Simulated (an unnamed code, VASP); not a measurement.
# CsBr: VASP beside the unnamed code

Contents of INCAR:

```
SYSTEM = CsBr
ALGO = Normal
EDIFF = 1E-6
ENCUT = 500
GGA = PS
GGA_COMPAT = .False.
ISIF = 2
ISMEAR = 0
LASPH = .True.
LCHARG = .False.
LREAL = .False.
LWAVE = .False.
NBANDS = 15
NELM = 120
PREC = Accurate
SIGMA = 0.1
```

KPOINTS

```
k-points
0
Gamma
  4 4 4
  0 0 0
```

POSCAR

```
CsBr
1.0
    0.0000000000      3.6841415785      3.6841415785
    3.6841415785      0.0000000000      3.6841415785
    3.6841415785      3.6841415785      0.0000000000
Cs Br
1 1
Direct
    0.0000000000      0.0000000000      0.0000000000
    0.5000000000      0.5000000000      0.5000000000
```

Input for the unnamed code:

```yaml
crystal:
  lattice:
    - [0.0, 3.6841415785, 3.6841415785]
    - [3.6841415785, 0.0, 3.6841415785]
    - [3.6841415785, 3.6841415785, 0.0]
  atoms:
    - { symbol: Cs, position: [0.0, 0.0, 0.0] }
    - { symbol: Br, position: [0.5, 0.5, 0.5] }
basis:
  ecutwfc: 420
kpoints:
  mp_grid: { grid: [4, 4, 4] }
hamiltonian:
  xc: pbesol
scf:
  occupations: { method: gaussian, width: 0.1 }
output:
  forces: true
  stress: true
  eigenvalues: true
```

Alike in both runs: task single point; functional PBEsol; k mesh 4 × 4 × 4; occupations gaussian, width 0.1 eV; no spin polarisation.

|  | VASP | unnamed code |
| --- | --- | --- |
| version | VASP 6.6.1 | unnamed code |
| potentials or method | VASP PAW PBE potentials, release 64 (Cs_sv, Br), cutoff 500 eV | scalar-relativistic, plane waves, PAW |
| valence electrons in the cell | 16 | 16 |

The unnamed code gave:

| Quantity | Value |
| --- | --- |
| gap on the k mesh at the Fermi level (eV) | 4.17 |
| least direct gap on the mesh (eV) | 4.17 |
| pressure (GPa) | -0.7 |

What did VASP give for the same quantities?

gap on the k mesh at the Fermi level (eV): 4.16; least direct gap on the mesh (eV): 4.16; pressure (GPa): -0.7.

VASP's potentials were made for PBE, not for PBEsol.

Spin-orbit coupling is off throughout.
